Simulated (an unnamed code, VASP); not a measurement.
**One calculation of CaMgF4, two programs**

```
Ca Mg F
1.0
     1.84901    1.06753    5.84646
    -1.84901    1.06753    5.84646
     0.00000   -2.13506    5.84646
Ca Mg F
1 1 4
Direct
  0.00000 0.00000 0.00000
  0.50000 0.50000 0.50000
  0.61760 0.61760 0.61760
  0.86811 0.86811 0.86811
  0.13189 0.13189 0.13189
  0.38240 0.38240 0.38240
```

Alike in both runs: task single point; functional r2SCAN; dispersion rVV10; k mesh 10 × 10 × 10; occupations fermi-dirac, width 0.03 eV; no spin polarisation.

|  | VASP | unnamed code |
| --- | --- | --- |
| version | VASP 6.6.1 | unnamed code |
| potentials or method | VASP PAW PBE potentials, release 64 (Ca_sv, Mg, F) | plane waves, PAW |
| plane-wave cutoff (eV) | 520 | 500 |
| valence electrons in the cell | 40 | 48 |

|  | VASP | unnamed code | unnamed code less VASP |
| --- | --- | --- | --- |
| gap on the k mesh at the Fermi level (eV) | 7.26 | 7.29 | +0.033 |
| pressure (GPa) | 0.0 | 0.0 | +0.04 |
| rms of the force components (eV/Å) | 0.036 | 0.001 | -0.0358 |

VASP's potentials were made for PBE, not for r2SCAN. Atom by atom the forces differ by 0.037 eV/Å (rms over components). VASP's potentials hold 40 valence electrons a cell and the unnamed code's 48, so a difference there can come from the potentials and not from the codes.

Time and hardware:

|  | VASP | unnamed code |
| --- | --- | --- |
| wall time | not given | 20 s |
| run on | 1 core | 2 threads |
| processor | Intel Xeon Platinum 8259CL (Skylake/Cascade Lake) | Arm Neoverse V2 |
| launch command | `mpirun -np 1 vasp_std > vasp.out` | `dft run input.yaml --threads 2 --pin off --max-ram 2211MiB --backend cpu --events-out ev --progress --plain --runs-dir out` |

Each run was timed once on a host shared with other jobs, which can slow it. A run may also have computed things that aren't shown. The unnamed code was a development build. These times show the scale of the cost.
